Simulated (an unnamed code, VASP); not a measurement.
**One calculation of Zr3W, two programs**

```
CELL_PARAMETERS angstrom
0.00000 3.45069 3.45069
3.45069 0.00000 3.45069
3.45069 3.45069 0.00000
ATOMIC_POSITIONS crystal
Zr 0.25000 0.25000 0.25000
Zr 0.75000 0.75000 0.75000
Zr 0.50000 0.50000 0.50000
W 0.00000 0.00000 0.00000
```

Alike in both runs: functional PBE; k mesh 10 × 10 × 10; occupations gaussian, width 0.1 eV; no spin polarisation.

The unnamed code relaxed the structure, and its values are those at the end. VASP's run is a single point on that final structure, the one shown.

|  | VASP | unnamed code |
| --- | --- | --- |
| version | VASP 6.6.1 | unnamed code |
| potentials or method | VASP PAW PBE potentials, release 64 (Zr_sv, W_sv) | scalar-relativistic, plane waves, PAW |
| plane-wave cutoff (eV) | 500 | 420 |
| valence electrons in the cell | 50 | 50 |

|  | VASP | unnamed code | unnamed code less VASP |
| --- | --- | --- | --- |
| gap on the k mesh at the Fermi level (eV) | none | none | - |
| pressure (GPa) | 0.1 | 0.0 | -0.07 |

A gap of «none» marks a metal or a gap that the smearing closes.

Spin-orbit coupling is off throughout.

Run times:

|  | unnamed code | VASP |
| --- | --- | --- |
| wall time | 62 s | not given |
| run on | 1 thread | 1 core |
| processor | Intel Xeon at 2.5 GHz (Skylake/Cascade Lake) | Intel Xeon 8259CL |
| launch command | `dft run input.yaml --threads 1 --pin off --max-ram 2560MiB --backend cpu --events-out ev --progress --plain --runs-dir out` | `mpirun -np 1 vasp_std > vasp.out` |

Each run was timed once on a shared host, so it is rough. The unnamed code's time covers its whole relaxation, of 4 steps. The unnamed code was a development build. These times show the scale of the cost.
